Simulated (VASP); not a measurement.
The system is FeAs.

```
Fe As
1.0
     0.00000    2.59938    2.59938
     2.59938    0.00000    2.59938
     2.59938    2.59938    0.00000
Fe As
1 1
Direct
  0.00000 0.00000 0.00000
  0.50000 0.50000 0.50000
```

- Program: VASP 6.6.1
- Task: relaxation of cell and atoms
- Functional: LDA
- Potentials or basis: VASP PAW LDA potentials, release 64 (Fe, As)
- Cutoff: 600 eV
- k mesh: 6 × 6 × 6
- Occupations: fermi-dirac, width 0.005 eV
- Spin: collinear spin, ferromagnetic start
- Starting moments: [2.6, 0.0] μB

At the start: pressure -18.5 GPa; volume 17.56 Å³/atom.

Where does the relaxation end?

Over 4 steps the energy falls by 271.0 meV/atom and the volume is 13.21 Å³/atom (-24.8 %); space group Fm-3m (No. 225, to 0.1 Å) before and after; moment 0.28 μB per cell.

Step by step:
| step | energy change (eV) | largest force (eV/Å) | pressure (GPa) | volume (Å³) |
| --- | --- | --- | --- | --- |
| 1 | 0.0000 | 0.0000 | -18.51 | 35.13 |
| 2 | -0.5334 | 0.0000 | 4.59 | 25.79 |
| 3 | -0.5367 | 0.0000 | -3.32 | 26.91 |
| 4 | -0.5420 | 0.0000 | -0.12 | 26.42 |

Final structure:
```
CELL_PARAMETERS angstrom
0.00000 2.36402 2.36402
2.36402 0.00000 2.36402
2.36402 2.36402 0.00000
ATOMIC_POSITIONS crystal
Fe 0.00000 0.00000 0.00000
As 0.50000 0.50000 0.50000
```

Caveat: the volume moved by over 15 % at a fixed basis, so the end points are rough.

Timing: the LDA cell relaxation behind this (2 atoms in its input) needed 1.7 min of wall time on one MPI rank of Intel Xeon (Emerald Rapids). Command: `mpirun -np 1 vasp_std > vasp.out`. The host was shared, so the time is rough.
